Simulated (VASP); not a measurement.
Si8N8O3:

```xyz
19
Lattice="0.0000 5.5175 0.0000 -4.4608 2.7587 4.8650 4.4608 2.7587 4.8650" Properties=species:S:1:pos:R:3 pbc="T T T"
Si    1.5729    6.3779    6.1849
Si   -2.8363    3.5907    6.2288
Si    2.9338    7.4675    3.8089
Si   -1.5514    4.6982    3.7890
Si   -1.5250    6.3716    6.1837
Si    2.8864    3.5780    6.2027
Si   -2.8533    7.4532    3.7737
Si    1.5916    4.6795    3.7941
N    -2.4996    3.4629    2.9854
N     1.9265    6.2033    3.0120
N    -1.9598    4.8264    5.4604
N     2.4725    7.5786    5.4576
N     2.4742    3.4202    3.0080
N    -2.0008    6.2155    3.0166
N     1.9218    4.8059    5.4410
N    -2.5478    7.6279    5.4598
O    -0.0055    1.1967    1.0838
O    -0.0031    4.3311    3.5174
O    -0.0123    9.8633    8.3583
```

| Quantity | Value |
| --- | --- |
| Program | VASP 6.6.1 |
| Task | relaxation of cell and atoms |
| Functional | PBEsol |
| Potentials or basis | VASP PAW PBE potentials, release 64 (Si, N, O) |
| Cutoff | 600 eV |
| k mesh | 3 × 2 × 2, shifted |
| Occupations | gaussian, width 0.1 eV |
| Spin | no spin polarisation |

At the start: pressure -0.7 GPa; volume 12.60 Å³/atom.

Q: Where does the relaxation end?

A: Over 32 steps the energy falls by 71.2 meV/atom and the volume is 12.04 Å³/atom (-4.5 %); space group Cm (No. 8, to 0.1 Å) before and after.

Step by step:
```tsv
step	energy change (eV)	largest force (eV/Å)	pressure (GPa)	volume (Å³)
1	0.0000	3.3433	-0.74	239.47
2	0.4542	6.3336	0.97	237.42
3	-0.5512	1.4239	-1.22	238.61
4	-0.7586	1.5572	0.04	235.40
5	-0.7586	1.5573	0.04	235.40
6	-0.9053	0.9799	0.18	233.86
7	-0.9391	1.0260	0.38	232.67
8	-1.0236	0.7638	0.07	232.36
9	-1.0392	0.7550	-0.08	232.16
10	-1.1218	0.6280	-0.16	231.80
11	-1.1580	1.0400	-0.24	231.37
12	-1.2209	0.6077	-0.19	230.87
13	-1.2341	0.6662	-0.14	230.52
14	-1.2666	0.5298	-0.06	230.12
15	-1.2783	0.5130	0.03	229.71
16	-1.3094	0.3753	-0.06	229.37
17	-1.3185	0.4397	-0.14	229.06
18	-1.3371	0.2424	0.00	228.57
19	-1.3371	0.2482	0.00	228.56
20	-1.3438	0.1482	0.11	228.41
21	-1.3438	0.1571	0.12	228.40
22	-1.3478	0.1038	0.05	228.52
23	-1.3484	0.1292	0.02	228.58
24	-1.3502	0.0858	-0.05	228.68
25	-1.3502	0.0783	-0.05	228.67
26	-1.3513	0.0537	-0.02	228.64
27	-1.3516	0.0828	0.00	228.62
28	-1.3522	0.0471	0.05	228.59
29	-1.3522	0.0405	0.04	228.60
30	-1.3525	0.0419	0.01	228.66
31	-1.3525	0.0623	0.00	228.68
32	-1.3528	0.0323	-0.02	228.72
```

Final structure:
```
Si N O
1.0
    -0.00029    5.52159    0.01968
    -4.26189    2.77832    4.87030
     4.26118    2.77787    4.86970
Si N O
8 8 3
Direct
  0.51209 0.49554 0.78317
  0.01896 0.94920 0.32039
  0.95757 0.07719 0.71150
  0.46710 0.56331 0.20373
  0.51208 0.78325 0.49532
  0.01898 0.32048 0.94904
  0.95748 0.71172 0.07701
  0.46713 0.20384 0.56318
  0.31780 0.61000 0.01393
  0.82226 0.09614 0.52228
  0.32646 0.76716 0.35055
  0.82435 0.31028 0.81154
  0.31785 0.01412 0.60978
  0.82220 0.52247 0.09597
  0.32651 0.35077 0.76697
  0.82432 0.81181 0.31005
  0.09225 0.09647 0.09629
  0.42105 0.34870 0.34858
  0.87976 0.88666 0.88642
```

Caveat: the k points lie up to 0.49 Å⁻¹ apart in the final cell; the PAW data sets were made with another functional, which shifts forces and pressure a little.

Time and hardware: the PBEsol cell relaxation behind this (19 atoms in its input) took 56 min (wall time) on one MPI rank of virtual AMD Turin. Launch command: `mpirun -np 1 vasp_std > vasp.out`. The host was shared with other jobs, which can slow a run.
